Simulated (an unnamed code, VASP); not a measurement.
**Ga2Cu in VASP and in the unnamed code**

```
Ga Cu
1.0
     2.79239   -0.00008    0.00180
    -0.00008    2.79239   -0.00167
     0.00371   -0.00345    5.76890
Ga Cu
2 1
Cartesian
  1.4737 1.4333 1.5428
  1.4814 1.4261 4.0395
  0.0796 0.0353 -0.0933
```

Alike in both runs: functional PBEsol; k mesh 8 × 8 × 4; occupations fermi-dirac, width 0.05 eV; no spin polarisation.

The unnamed code relaxed the structure, and its values are those at the end. VASP's run is a single point on that final structure, the one shown.

|  | VASP | unnamed code |
| --- | --- | --- |
| version | VASP 6.6.1 | unnamed code |
| potentials or method | VASP PAW PBE potentials, release 64 (Ga_d, Cu), cutoff 520 eV | all-electron LAPW, scalar-relativistic |

VASP gave:

| Item | Value |
| --- | --- |
| pressure (GPa) | 0.2 |
| rms of the force components (eV/Å) | 0.008 |

Question: Which values does the unnamed code return?

Answer: Pressure (GPa): 0.0; rms of the force components (eV/Å): 0.000.

VASP's potentials were made for PBE, not for PBEsol. The unnamed code ran all-electron here, and VASP with PAW potentials.

How long it took:

|  | VASP | unnamed code |
| --- | --- | --- |
| wall time | not given | 13 min |
| run on | 1 core | 1 thread |
| processor | Intel Xeon Platinum 8488C (Sapphire Rapids) | Arm Neoverse V1 |
| launch command | `mpirun -np 1 vasp_std > vasp.out` | `dft run input.yaml --threads 1 --pin off --max-ram 3072MiB --backend cpu --events-out ev --progress --plain --runs-dir out` |

Each time is that of a single run on a host shared with other jobs, which can slow it. The unnamed code's time covers its whole relaxation, of 8 steps. The unnamed code was a development build.
